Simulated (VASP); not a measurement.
Write the native input for VASP 6.6.1 that does the following.

```yaml
Task: single point
Functional: PBE
Dispersion: D3(BJ)
Potentials_or_basis: VASP PAW PBE potentials, release 64 (Si, O)
Cutoff: 520 eV
k_mesh: 12 × 12 × 1
Occupations: gaussian, width 0.05 eV
Spin: no spin polarisation
Dipole_correction: yes
Further_INCAR_settings: ALGO = Normal; EDIFF = 1e-06; NBANDS = 15; NELMDL = -8
```

The structure of SiO2 lies in POSCAR:

```
SiO2
1.0
    2.6144843921      0.0000000000      0.0000000000
   -1.3072421960      2.2642099013      0.0000000000
    0.0000000000      0.0000000000     19.1731837164
Si O
1 2
Direct
    0.0000000000      0.0000000000      0.5000001954
    0.3333333333      0.6666666667      0.5566724793
    0.3333333333      0.6666666667      0.4433275207
```

The input as run:

INCAR

```
ALGO = Normal
DIPOL = 0.5 0.5 0.500
EDIFF = 1E-6
ENCUT = 520
GGA = PE
GGA_COMPAT = F
IDIPOL = 3
ISIF = 2
ISMEAR = 0
IVDW = 12
LASPH = T
LCHARG = F
LDIPOL = T
LREAL = F
LWAVE = F
NBANDS = 15
NELM = 120
NELMDL = -8
PREC = Accurate
SIGMA = 0.05
```

KPOINTS

```
k-points
0
Gamma
  12 12 1
```

Potentials or basis: VASP PAW PBE potentials, release 64 (Si, O).

Command:

```sh
$ cat potpaw_PBE.64/Si/POTCAR potpaw_PBE.64/O/POTCAR > POTCAR
$ mpirun -np 1 vasp_std > vasp.out
```

It gave:

| Item | Value |
| --- | --- |
| Largest force | 0.040 eV/Å |
| Band gap on the k mesh | 3.37 eV, indirect (least direct gap 4.01 eV) |
| Dispersion energy per atom | -0.135 eV |

Wall time 57 s on 1 thread of AMD EPYC 7R13, on a shared host, peak memory 0.2 GiB.
